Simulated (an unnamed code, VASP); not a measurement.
Two plane-wave programs on Lu2SiBr2

Contents of INCAR:

```
ALGO     = Normal         # electronic algorithm
EDIFF    = 1E-6           # SCF threshold, eV
ENCUT    = 520            # plane-wave cutoff, eV
GGA      = PE             # functional
ISIF     = 2              # what is computed and relaxed
ISMEAR   = 0              # smearing method
LASPH    = True           # aspherical terms in the spheres
LCHARG   = True           # write CHGCAR
LELF     = True           # ELF
LREAL    = False          # projectors in reciprocal space
LVHAR    = True         
LWAVE    = False          # write WAVECAR
NBANDS   = 42             # bands
NELM     = 100            # most SCF steps
PREC     = Accurate       # precision mode
SIGMA    = 0.1            # smearing width, eV
```

The input KPOINTS:

```
k-points
0
Gamma
  4 4 4
```

Contents of POSCAR:

```
Lu2SiBr2
1.0
    3.1900078500     -3.4795270800      0.0000000000
    3.1900078500      3.4795270800      0.0000000000
    0.0000000000      0.0000000000      6.1173250400
Lu Si Br
2 1 2
Direct
    0.0000000000      0.5000000000      0.9403637700
    0.5000000000      0.0000000000      0.9403637700
    0.0000000000      0.0000000000      0.5204559100
    0.5000000000      0.5000000000      0.0505635800
    0.5000000000      0.5000000000      0.7084730500
```

Input for the unnamed code:

```yaml
crystal:
  lattice:
    - [3.19000785, -3.47952708, 0.0]
    - [3.19000785, 3.47952708, 0.0]
    - [0.0, 0.0, 6.11732504]
  atoms:
    - { symbol: Lu, position: [0.0, 0.5, 0.94036377] }
    - { symbol: Lu, position: [0.5, 0.0, 0.94036377] }
    - { symbol: Si, position: [0.0, 0.0, 0.52045591] }
    - { symbol: Br, position: [0.5, 0.5, 0.05056358] }
    - { symbol: Br, position: [0.5, 0.5, 0.70847305] }
basis:
  ecutwfc: 420
kpoints:
  mp_grid: { grid: [4, 4, 4] }
hamiltonian:
  xc: pbe
scf:
  occupations: { method: gaussian, width: 0.1 }
  lower_state_search: "off"
output:
  forces: true
  stress: true
  eigenvalues: true
```

Alike in both runs: task single point; functional PBE; k mesh 4 × 4 × 4; occupations gaussian, width 0.1 eV; no spin polarisation.

```csv
,VASP,unnamed code
version,VASP 6.6.1,unnamed code
potentials or method,"VASP PAW PBE potentials, release 64 (Lu, Si, Br), cutoff 520 eV","scalar-relativistic, plane waves, PAW"
valence electrons in the cell,68,68
```

```csv
,VASP,unnamed code,unnamed code less VASP
gap on the k mesh at the Fermi level (eV),none,none,-
pressure (GPa),20.7,20.3,-0.39
"traceless stress, the component that is largest in VASP (GPa)",9.95,10.15,+0.201
rms of the force components (eV/Å),6.121,6.082,-0.0389
```

Atom by atom the forces differ by 0.039 eV/Å (rms over components). A gap of «none» marks a metal or a gap that the smearing closes.

Neither program's run includes spin-orbit coupling.

Time and hardware:

- unnamed code: 30 s of wall time on 1 thread of an Intel Xeon at 2.5 GHz (Skylake/Cascade Lake), started by `dft run input.yaml --threads 1 --pin off --max-ram 2560MiB --backend cpu --events-out ev --progress --plain --runs-dir out`.

Each run was timed once on a shared host, so it is rough. A time includes anything else that the run computed. The unnamed code was a development build.
